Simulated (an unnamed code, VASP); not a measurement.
GdLuN2 in VASP and in the unnamed code

```
CELL_PARAMETERS angstrom
3.44963 0.00000 0.00000
0.00000 3.44963 0.00000
0.00000 0.00000 4.87805
ATOMIC_POSITIONS crystal
Lu 0.00000 0.00000 0.00000
Gd 0.50000 0.50000 0.50000
N 0.00000 0.00000 0.50000
N 0.50000 0.50000 0.00000
```

Change from the starting cell: relaxed end of: species swapped into the NaLaS2 type (P4/mmm, No. 123).

Alike in both runs: task single point; functional PBE; k mesh 6 × 6 × 4; occupations gaussian, width 0.1 eV; collinear spin.

```csv
,VASP,unnamed code
version,VASP 6.6.1,unnamed code
potentials or method,"VASP PAW PBE potentials, release 64 (Lu, Gd, N)","scalar-relativistic, plane waves, PAW"
plane-wave cutoff (eV),800,420
valence electrons in the cell,53,53
```

|  | VASP | unnamed code | unnamed code less VASP |
| --- | --- | --- | --- |
| gap on the k mesh at the Fermi level (eV) | none | none | - |
| pressure (GPa) | 0.5 | 0.0 | -0.50 |
| traceless stress, the component that is largest in VASP (GPa) | -0.05 | -0.04 | +0.014 |
| net moment per atom (μB) | 1.75 | 1.75 | 0.000 |
| size of the moment on the site where the two differ most (μB) | 6.78 | 6.82 | +0.045 |

Site moments also hang on the region over which each program counts them. A gap of «none» marks a metal or a gap that the smearing closes.

Neither program's run includes spin-orbit coupling.

Cost of the runs:

- unnamed code: 2.9 s of wall time on 4 threads of an Intel Xeon 6975P-C (Granite Rapids), started by `dft run input.yaml --threads 4 --pin off --max-ram 8192MiB --backend cpu --events-out ev --progress --plain --runs-dir out`.

Each run was timed once on a shared host, so it is rough. A time includes anything else that the run computed. The unnamed code was a development build. These times show the scale of the cost.
